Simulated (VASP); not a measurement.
A run of VASP 6.6.1 is set up as follows.

File INCAR:

```
PREC = Accurate
ENCUT = 500
EDIFF = 1E-6
ISMEAR = 0
SIGMA = 0.15
LREAL = False
LASPH = True
NELM = 120
ALGO = Normal
ISIF = 2
LWAVE = False
LCHARG = False
GGA = PE
NBANDS = 18
GGA_COMPAT = False
```

KPOINTS

```
Automatic mesh
0
Gamma
  4 4 4
```

Contents of POSCAR:

```
HfH3Cl
1.0
   -1.9324354132      1.9324354132      6.2186099554
    1.9324354132     -1.9324354132      6.2186099554
    1.9324354132      1.9324354132     -6.2186099554
Hf H Cl
1 3 1
Direct
    0.0050298883      0.0050298883      0.0000000000
    0.8548780030      0.8548780030      0.0000000000
    0.4740826163      0.9740826163      0.5000000000
    0.9740826163      0.4740826163      0.5000000000
    0.1919268761      0.1919268761      0.0000000000
```

Potentials or basis: VASP PAW PBE potentials, release 64 (Hf_pv, H, Cl).

Run with:

```console
$ cat potpaw_PBE.64/Hf_pv/POTCAR potpaw_PBE.64/H/POTCAR potpaw_PBE.64/Cl/POTCAR > POTCAR
$ mpirun -np 1 vasp_std > vasp.out
```

**Question.** What does it give for the pressure?

**Answer.** -0.1 GPa.

**Question.** Predict the band gap on the k mesh.

**Answer.** 0.25 eV (least direct gap 0.32 eV).

**Question.** What does it give for the largest force?

**Answer.** 0.033 eV/Å.

Stress tensor (GPa, compression positive):
```
-0.22  0.00  0.00
 0.00 -0.22  0.00
 0.00  0.00  0.19
```

Caveat: the k points lie up to 0.43 Å⁻¹ apart; semilocal functionals underestimate gaps, and a narrow one can read as zero; spin-orbit coupling is left out, which moves the levels of the heavy elements. A k mesh can miss the band edges.

Time and hardware: the PBE single point behind this (5 atoms in its input) took 96 s of wall time on one MPI rank of Intel Xeon 8481C. The host was shared with other jobs, which can slow a run.
